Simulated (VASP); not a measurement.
Wanted: the native input for a VASP 6.6.1 run.

| Property | Result |
| --- | --- |
| Task | single point |
| Functional | PBE |
| Potentials or basis | VASP PAW PBE potentials, release 64 (Zn, Sn_d, N) |
| Cutoff | 600 eV |
| k mesh | 5 × 5 × 4 |
| Occupations | gaussian, width 0.2 eV |
| Spin | no spin polarisation |
| Dipole correction | no |
| Further INCAR settings | ALGO = Normal; EDIFF = 1e-06; NBANDS = 30 |

The structure of ZnSn2N lies in POSCAR:

```
ZnSn2N
1.0
    3.7393143306      0.0000000000      0.0000000000
    0.0000000000      3.7393143306      0.0000000000
    0.0000000000      0.0000000000      5.2542219838
Zn Sn N
1 2 1
Direct
    0.0000000000      0.0000000000      0.0000000000
    0.0000000000      0.0000000000      0.5000000000
    0.5000000000      0.5000000000      0.0000000000
    0.5000000000      0.5000000000      0.5000000000
```

The cell was generated, and may not be a known phase.

The input as run:

INCAR

```
PREC = Accurate ; ENCUT = 600
EDIFF = 1E-6 ; ISMEAR = 0
SIGMA = 0.2 ; LREAL = F
LASPH = T ; NELM = 120
ALGO = Normal ; ISIF = 2
LWAVE = F ; LCHARG = F
GGA = PE ; NBANDS = 30
GGA_COMPAT = F
```

KPOINTS

```
regular mesh
0
Gamma
  5 5 4
```

Potentials or basis: VASP PAW PBE potentials, release 64 (Zn, Sn_d, N).

Launch:

```sh
$ cat potpaw_PBE.64/Zn/POTCAR potpaw_PBE.64/Sn_d/POTCAR potpaw_PBE.64/N/POTCAR > POTCAR
$ mpirun -np 1 vasp_std > vasp.out
```

It gave:

```yaml
Pressure: 0.1 GPa
Band_gap_on_the_k_mesh: zero (an odd number of electrons rules out a gap without spin polarisation)
```

Caveat: spin-orbit coupling is left out, which moves the levels of the heavy elements.

Wall time 53 s on 1 thread of Intel Xeon 8481C, with other jobs on the host, peak memory 0.21 GiB.
